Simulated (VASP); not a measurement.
# BeS (F-43m) in VASP: notebook

BeS is run at these levels: PBEsol; tasks: elastic constants.

Program: VASP 6.6.1. These are calculated values, not measurements. Logs are shortened: lines on timing, memory, paths and dates and some standing lists are left out, and cuts for length are marked.

**1. The cell of the first run**

Symmetry: F-43m, No. 216, cubic system. The conventional cell has a = 4.763 Å, b = 4.763 Å, c = 4.763 Å, α = 90.00°, β = 90.00°, γ = 90.00°. Be (site symmetry -43m) has 4 S at 2.06 Å within 2.7 Å. Within 2.7 Å of S (site symmetry -43m) lie 4 Be at 2.06 Å.

**2. Elastic constants, PBEsol**

INCAR reads:

```
SYSTEM = BeS
ALGO = Normal
EDIFF = 1E-8
ENCUT = 600
GGA = PS
IBRION = 6
ISIF = 3
ISMEAR = 0
LASPH = .True.
LCHARG = .False.
LREAL = .False.
LWAVE = .False.
NBANDS = 11
NELM = 100
NFREE = 2
NSW = 1
POTIM = 0.015
PREC = Accurate
SIGMA = 0.01
```

KPOINTS reads:

```
k-points
0
Gamma
  8 8 8
  0 0 0
```

POSCAR reads:

```
BeS
1.0
    0.0000000000      2.3813721934      2.3813721934
    2.3813721934      0.0000000000      2.3813721934
    2.3813721934      2.3813721934      0.0000000000
Be S
1 1
Direct
    0.0000000000      0.0000000000      0.0000000000
    0.7500000000      0.7500000000      0.7500000000
```

Potentials or basis: VASP PAW PBE potentials, release 64 (Be, S).

The run is started by

```
$ cat potpaw_PBE.64/Be/POTCAR potpaw_PBE.64/S/POTCAR > POTCAR
$ mpirun -np 1 vasp_std > vasp.out
```

OUTCAR:

```text
SYSTEM = BeS
   EDIFF = 1E-8
   ENCUT = 600
   GGA = PS
   IBRION = 6
   ISIF = 3
   ISMEAR = 0
   LASPH = .True.
   LREAL = .False.
   NELM = 100
   NFREE = 2
   NSW = 1
   POTIM = 0.015
   PREC = Accurate

 ion  position               nearest neighbor table
   1  0.000  0.000  0.000-   2 2.06   2 2.06   2 2.06   2 2.06
   2  0.750  0.750  0.750-   1 2.06   1 2.06   1 2.06   1 2.06

  LATTYP: Found a face centered cubic cell.
 ALAT       =     4.7627443868

  Lattice vectors:

 A1 = (   0.0000000000,   2.3813721934,   2.3813721934)
 A2 = (   2.3813721934,   0.0000000000,   2.3813721934)
 A3 = (   2.3813721934,   2.3813721934,   0.0000000000)

Analysis of symmetry for initial positions (statically):
=====================================================================
 Subroutine PRICEL returns:
 Original cell was already a primitive cell.

 Routine SETGRP: Setting up the symmetry group for a
 face centered cubic supercell.

 Subroutine GETGRP returns: Found 24 space group operations
 (whereof 24 operations were pure point group operations)
 out of a pool of 48 trial point group operations.

The static configuration has the point symmetry T_d .

Analysis of symmetry for dynamics (positions and initial velocities):
=====================================================================
 Subroutine PRICEL returns:
 Original cell was already a primitive cell.

 Routine SETGRP: Setting up the symmetry group for a
 face centered cubic supercell.

 Subroutine GETGRP returns: Found 24 space group operations
 (whereof 24 operations were pure point group operations)
 out of a pool of 48 trial point group operations.

The dynamic configuration has the point symmetry T_d .

 Subroutine INISYM returns: Found 24 space group operations
 (whereof 24 operations are pure point group operations),
 and found     1 'primitive' translations

----------------------------------------------------------------------------------------

                                     Primitive cell

  volume of cell :      27.0092

  direct lattice vectors                    reciprocal lattice vectors
     0.000000000  2.381372193  2.381372193    -0.209962979  0.209962979  0.209962979
     2.381372193  0.000000000  2.381372193     0.209962979 -0.209962979  0.209962979
     2.381372193  2.381372193  0.000000000     0.209962979  0.209962979 -0.209962979

  length of vectors
     3.367768853  3.367768853  3.367768853     0.363666547  0.363666547  0.363666547

  position of ions in fractional coordinates (direct lattice)
     0.000000000  0.000000000  0.000000000
     0.750000000  0.750000000  0.750000000

  ion indices of the primitive-cell ions
   primitive index   ion index
                 1           1
                 2           2

----------------------------------------------------------------------------------------

 KPOINTS: k-points

Automatic generation of k-mesh.
 Grid dimensions read from file:
 generate k-points for:    8    8    8

 Generating k-lattice:

  Cartesian coordinates                     Fractional coordinates (reciprocal lattice)
    -0.026245372  0.026245372  0.026245372     0.125000000  0.000000000  0.000000000
     0.026245372 -0.026245372  0.026245372     0.000000000  0.125000000  0.000000000
     0.026245372  0.026245372 -0.026245372     0.000000000  0.000000000  0.125000000
[... 105 lines left out ...]

  energy without entropy =      -10.54316177  energy(sigma->0) =      -10.54316177

------------------------ aborting loop because EDIFF is reached ----------------------------------------

  FORCE on cell =-STRESS in cart. coord.  units (eV):
  Direction    XX          YY          ZZ          XY          YZ          ZX
  --------------------------------------------------------------------------------------
  -------------------------------------------------------------------------------------
  Total        0.8762553      0.8762553      0.8762553      0.0000000      0.0000000     -0.0000000
  in kB       51.9791775     51.9791775     51.9791775      0.0000000      0.0000000     -0.0000000
  external PRESSURE =      51.9791775 kB  Pullay stress =       0.0000000 kB
[... 89 lines left out ...]
  FREE ENERGIE OF THE ION-ELECTRON SYSTEM (eV)
  ---------------------------------------------------
  free  energy   TOTEN  =       -10.5265644810 eV

  energy  without entropy=      -10.5265644810  energy(sigma->0) =      -10.52656448

[... ionic steps 4 to 14 ...]

--------------------------------------- Ionic step       15  -------------------------------------------

 number of electron       8.0000001 magnetization

------------------------ aborting loop because EDIFF is reached ----------------------------------------
[... 67 lines left out ...]
--------------------------------------- Ionic step       17  -------------------------------------------

 number of electron       8.0000000 magnetization

 Free energy of the ion-electron system (eV)
  ---------------------------------------------------
  ext. energy  EPLUGINS =         0.00000000
  ---------------------------------------------------
  free energy    TOTEN  =       -10.54205489 eV

  energy without entropy =      -10.54205489  energy(sigma->0) =      -10.54205489

 E-fermi :   4.8878     XC(G=0): -10.1249

 val. band max:        4.7781492174   @ k =   0.0000   0.0000   0.0000
 cond. band min:       7.5236024782   @ k =   0.5000   0.5000   0.0000
 fundamental gap:      2.7454532608
 Fermi energy:         4.8878086601

 k-point     1 :       0.0000    0.0000    0.0000
  band No.  band energies     occupation
      1      -9.3739      2.00000
      2       4.6706      2.00000
      3       4.7259      2.00000
      4       4.7781      2.00000
      5      10.2823      0.00000
      6      10.3025      0.00000
      7      10.3271      0.00000
      8      10.8969      0.00000
      9      17.6278      0.00000
     10      17.6284      0.00000
     11      19.8210      0.00000
[... 309 lines left out ...]
 k-point    24 :      -0.3750    0.2500    0.1250
  band No.  band energies     occupation
      1      -7.2755      2.00000
      2      -0.9219      2.00000
      3       1.7430      2.00000
      4       2.6877      2.00000
      5      10.6257      0.00000
      6      11.3710      0.00000
      7      14.0549      0.00000
      8      15.3928      0.00000
      9      16.3322      0.00000
     10      20.3341      0.00000
     11      21.0549      0.00000

 [... further k-points ...]
[... 5 lines left out ...]
  --------------------------------------------------------------------------------------
  -------------------------------------------------------------------------------------
  Total        0.8769182      0.8792980      0.8792980      0.0000000     -0.0972920      0.0000000
  in kB       52.0184996     52.1596678     52.1596678      0.0000000     -5.7713300      0.0000000
  external PRESSURE =      52.1126117 kB  Pullay stress =       0.0000000 kB
[... 17 lines left out ...]
  FREE ENERGIE OF THE ION-ELECTRON SYSTEM (eV)
  ---------------------------------------------------
  free  energy   TOTEN  =       -10.5420548920 eV

  energy  without entropy=      -10.5420548920  energy(sigma->0) =      -10.54205489

 INTERNAL STRAIN TENSORS FROM STRAINED CELLS
 ============================================

 INTERNAL STRAIN TENSOR FOR ION    1 for displacements in x,y,z  (eV/Angst):
          X           Y           Z          XY          YZ          ZX
  --------------------------------------------------------------------------------
  x     0.00000     0.00000     0.00000     0.00000    -6.47692     0.00000
  y     0.00000     0.00000     0.00000     0.00000     0.00000    -6.47560
  z     0.00000     0.00000    -0.00000    -6.47538     0.00000    -0.00000

 INTERNAL STRAIN TENSORS FROM DISPLACED ATOMS
 ============================================

 INTERNAL STRAIN TENSOR FOR ION    1 for displacements in x,y,z  (eV/Angst):
          X           Y           Z          XY          YZ          ZX
  --------------------------------------------------------------------------------
  x     0.00000     0.00000     0.00000     0.00000    -6.47182     0.00000
  y     0.00000    -0.00000     0.00000     0.00000     0.00000    -6.47182
  z     0.00000     0.00000     0.00000    -6.47182     0.00000     0.00000

 INTERNAL STRAIN TENSOR FOR ION    2 for displacements in x,y,z  (eV/Angst):
          X           Y           Z          XY          YZ          ZX
  --------------------------------------------------------------------------------
  x     0.00000     0.00000     0.00000     0.00000     6.48048     0.00000
  y     0.00000     0.00000     0.00000     0.00000     0.00000     6.48048
  z     0.00000     0.00000     0.00000     6.48048     0.00000     0.00000

 Eigenvectors and eigenvalues of the dynamical matrix
 ----------------------------------------------------

   1 f  =   18.480572 THz   116.116857 2PiTHz  616.445518 cm-1    76.429469 meV
             X         Y         Z           dx          dy          dz
      0.000000  0.000000  0.000000     0.883470   -0.000000    0.000000
      3.572058  3.572058  3.572058    -0.468488    0.000000    0.000000
[... 21 lines left out ...]
   6 f/i=    0.001657 THz     0.010410 2PiTHz    0.055266 cm-1     0.006852 meV
             X         Y         Z           dx          dy          dz
      0.000000  0.000000  0.000000    -0.387787    0.262873    0.000000
      3.572058  3.572058  3.572058    -0.731285    0.495723    0.000000

--------------------------------------------------------------------------------------------------------

 ELASTIC MODULI CONTR FROM IONIC RELAXATION (kBar)
 Direction    XX          YY          ZZ          XY          YZ          ZX
 --------------------------------------------------------------------------------
 XX          -0.0000     -0.0000     -0.0000     -0.0000     -0.0000     -0.0000
 YY          -0.0000     -0.0000     -0.0000     -0.0000     -0.0000     -0.0000
 ZZ          -0.0000     -0.0000     -0.0000     -0.0000     -0.0000     -0.0000
 XY          -0.0000     -0.0000     -0.0000   -253.0206      0.0000     -0.0000
 YZ          -0.0000     -0.0000     -0.0000      0.0000   -253.0206     -0.0000
 ZX          -0.0000     -0.0000     -0.0000     -0.0000     -0.0000   -253.0206
 --------------------------------------------------------------------------------

 TOTAL ELASTIC MODULI (kBar)
 Direction    XX          YY          ZZ          XY          YZ          ZX
 --------------------------------------------------------------------------------
 XX        1754.4904    785.3893    785.3893     -0.0000     -0.0000     -0.0000
 YY         785.3893   1754.4904    785.3893     -0.0000     -0.0000     -0.0000
 ZZ         785.3893    785.3893   1754.4904     -0.0000     -0.0000     -0.0000
 XY          -0.0000     -0.0000     -0.0000    891.3716      0.0000     -0.0000
 YZ          -0.0000     -0.0000     -0.0000      0.0000    891.3716     -0.0000
 ZX          -0.0000     -0.0000     -0.0000     -0.0000     -0.0000    891.3716
 --------------------------------------------------------------------------------
```

Wall time 3.1 min (1 thread of AMD EPYC 9R45 (Zen 5), shared host); peak memory 0.2 GiB.

Results:

| Property | Result |
| --- | --- |
| Elastic constants C11, C12, C44 | 181, 84, 89 GPa |
| Voigt bulk modulus | 116 GPa |
| Highest phonon frequency at Γ, LO-TO splitting left out | 616 cm⁻¹ |

Phonon frequencies in cm⁻¹ (negative: imaginary):
```
              q point        frequencies
(0.000, 0.000, 0.000)  0 0 0 616 616 616
```

Elastic tensor in Voigt notation (GPa, in the Cartesian axes of the cell as first typed):
```
181  84  84   0   0   0
 84 181  84   0   0   0
 84  84 181   0   0   0
  0   0   0  89   0   0
  0   0   0   0  89   0
  0   0   0   0   0  89
```

Clamped-ion elastic tensor (GPa):
```
181  84  84   0   0   0
 84 181  84   0   0   0
 84  84 181   0   0   0
  0   0   0 114   0   0
  0   0   0   0 114   0
  0   0   0   0   0 114
```

Pressure term: the cell is under a pressure of 5.2 GPa, the mean of the first three numbers on OUTCAR's first "in kB" line. By the convention of its IBRION = 6 tables, VASP leaves the pressure out of the nine constants of the upper-left block (C11, C12, …, C33). The slopes of stress against strain, which give the moduli and decide stability, include it. So 5.2 GPa was added to those nine, and the others, such as C44, are unchanged. That makes C11 181 GPa in place of 175, and the Voigt bulk modulus 116 GPa in place of 111. The table in the OUTCAR excerpt is as VASP printed it.

Caveat: the cell is under stress, which shifts elastic constants; the PAW data sets were made with another functional, which shifts forces and pressure a little.

**3. Elastic constants, PBEsol**

This run uses another cell than the first one, of 14.15 Å³/atom, 1.048 times its volume.

INCAR reads:

```
PREC = Accurate
ENCUT = 600
EDIFF = 1E-8
ISMEAR = 0
SIGMA = 0.01
LREAL = False
LASPH = True
NELM = 80
ALGO = Normal
ISIF = 3
LWAVE = False
LCHARG = True
GGA = PS
NBANDS = 11
IBRION = 6
NFREE = 2
POTIM = 0.015
NSW = 1
```

KPOINTS reads:

```
Automatic mesh
0
Gamma
  8 8 8
```

POSCAR reads:

```
BeS
1.0
    0.0000000000      2.4189638004      2.4189638004
    2.4189638004      0.0000000000      2.4189638004
    2.4189638004      2.4189638004      0.0000000000
Be S
1 1
Direct
    0.0000000000      0.0000000000      0.0000000000
    0.7500000000      0.7500000000      0.7500000000
```

Potentials or basis: VASP PAW PBE potentials, release 64 (Be, S).

The run is started by

```
$ cat potpaw_PBE.64/Be/POTCAR potpaw_PBE.64/S/POTCAR > POTCAR
$ mpirun -np 1 vasp_std > vasp.out
```

Wall time 2.8 min (1 thread of AMD EPYC 9R45 (Zen 5), shared host); peak memory 0.2 GiB.

Results (log left out):

```
Elastic constants C11, C12, C44                         : 161, 66, 83 GPa
Voigt bulk modulus                                      : 98 GPa
Highest phonon frequency at Γ, LO-TO splitting left out : 577 cm⁻¹
```

Phonon frequencies in cm⁻¹ (negative: imaginary):
```tsv
q point	frequencies
(0.000, 0.000, 0.000)	0 0 0 577 577 577
```

Elastic tensor in Voigt notation (GPa, in the Cartesian axes of the cell as first typed):
```
161  66  66   0   0   0
 66 161  66   0   0   0
 66  66 161   0   0   0
  0   0   0  83   0   0
  0   0   0   0  83   0
  0   0   0   0   0  83
```

Clamped-ion elastic tensor (GPa):
```
161  66  66   0   0   0
 66 161  66   0   0   0
 66  66 161   0   0   0
  0   0   0  99   0   0
  0   0   0   0  99   0
  0   0   0   0   0  99
```

Pressure term: here the cell is under a pressure of 0.19 GPa, so 0.19 GPa was added to the nine constants of the upper-left block (C11, C12, …, C33). That makes C11 161 GPa in place of 160, and the Voigt bulk modulus 98 GPa in place of 97.

Caveat: the PAW data sets were made with another functional, which shifts forces and pressure a little.

**4. Elastic constants, PBEsol**

This run uses another cell than the first one, of 14.15 Å³/atom, 1.048 times its volume.

INCAR reads:

```
SYSTEM = BeS
PREC     = Accurate       ! precision mode
ENCUT    = 600            ! plane-wave cutoff, eV
EDIFF    = 1E-8           ! SCF threshold, eV
ISMEAR   = 0              ! smearing method
SIGMA    = 0.01           ! smearing width, eV
LREAL    = .FALSE.        ! projectors in reciprocal space
LASPH    = .TRUE.         ! aspherical terms in the spheres
NELM     = 100            ! most SCF steps
ALGO     = Normal         ! electronic algorithm
ISIF     = 3              ! what is computed and relaxed
LWAVE    = .FALSE.        ! write WAVECAR
LCHARG   = .TRUE.         ! write CHGCAR
GGA      = PS             ! functional
IBRION   = 6              ! ionic algorithm
NFREE    = 2            
POTIM    = 0.015          ! step
NSW      = 1              ! ionic steps
```

KPOINTS reads:

```
regular mesh
0
G
  8 8 8
  0 0 0
```

POSCAR is that of step 3.

The run is started by

```
$ cat potpaw_PBE.64/Be/POTCAR potpaw_PBE.64/S/POTCAR > POTCAR
$ mpirun -np 1 vasp_std > vasp.out
```

Wall time 2.3 min (1 thread of AMD EPYC 9R45 (Zen 5), shared host); peak memory 0.2 GiB.

It converged, with:

```yaml
Elastic_constants_C11_C12_C44: 161, 66, 83 GPa
Voigt_bulk_modulus: 98 GPa
Highest_phonon_frequency_at_Γ_LO-TO_splitting_left_out: 577 cm⁻¹
```

Phonon frequencies in cm⁻¹ (negative: imaginary):
```csv
q point,frequencies
"(0.000, 0.000, 0.000)",0 0 0 577 577 577
```

Elastic tensor in Voigt notation (GPa, in the Cartesian axes of the cell as first typed):
```
161  66  66   0   0   0
 66 161  66   0   0   0
 66  66 161   0   0   0
  0   0   0  83   0   0
  0   0   0   0  83   0
  0   0   0   0   0  83
```

Clamped-ion elastic tensor (GPa):
```
161  66  66   0   0   0
 66 161  66   0   0   0
 66  66 161   0   0   0
  0   0   0  99   0   0
  0   0   0   0  99   0
  0   0   0   0   0  99
```

Pressure term: here the cell is under a pressure of 0.19 GPa, so 0.19 GPa was added to the nine constants of the upper-left block (C11, C12, …, C33). That makes C11 161 GPa in place of 160, and the Voigt bulk modulus 98 GPa in place of 97.

Caveat: the PAW data sets were made with another functional, which shifts forces and pressure a little.
